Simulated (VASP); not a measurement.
Input of a VASP 6.6.1 run:

The input INCAR:

```
SYSTEM = Ni
PREC = Accurate
ENCUT = 690
EDIFF = 1E-6
ISMEAR = -1
SIGMA = 0.05
LREAL = .False.
LASPH = .True.
NELM = 200
ALGO = Normal
ISIF = 2
LWAVE = .False.
LCHARG = .False.
ISPIN = 2
MAGMOM = 1 1
LORBIT = 11
LMAXMIX = 4
GGA = PS
NBANDS = 29
GGA_COMPAT = .False.
```

KPOINTS

```
regular mesh
0
Gamma
  10 10 6
  0 0 0
```

POSCAR

```
Ni
1.0
    2.4480228978      0.0489604580      0.0000000000
   -1.1816104485      2.0955697896      0.0000000000
    0.0000000000      0.0000000000      4.0728075700
Ni
2
Direct
    0.6666666667      0.3333333333      0.7500000000
    0.3333333333      0.6666666667      0.2500000000
```

Potentials or basis: VASP PAW PBE potentials, release 64 (Ni_sv_GW).

Launch:

```console
$ cat potpaw_PBE.64/Ni_sv_GW/POTCAR > POTCAR
$ mpirun -np 1 vasp_std > vasp.out
```

Question: Estimate the net moment.

Answer: 1.35 μB per cell.

Question: Estimate the largest force.

Answer: 0.077 eV/Å.

Question: Predict the pressure.

Answer: -3.9 GPa.

Question: Predict the site moments.

Answer: Ni +0.71 μB.

Stress tensor (GPa, compression positive):
```
-2.78 -4.95  0.00
-4.95 -2.15  0.00
 0.00  0.00 -6.83
```

Caveat: the cell stands under tension; the PAW data sets were made with another functional, which shifts forces and pressure a little.

Cost: the PBEsol single point behind this (2 atoms in its input) needed 6.3 min (wall time) on one MPI rank of Intel Xeon Platinum 8259CL (Skylake/Cascade Lake). The host was shared with other jobs.
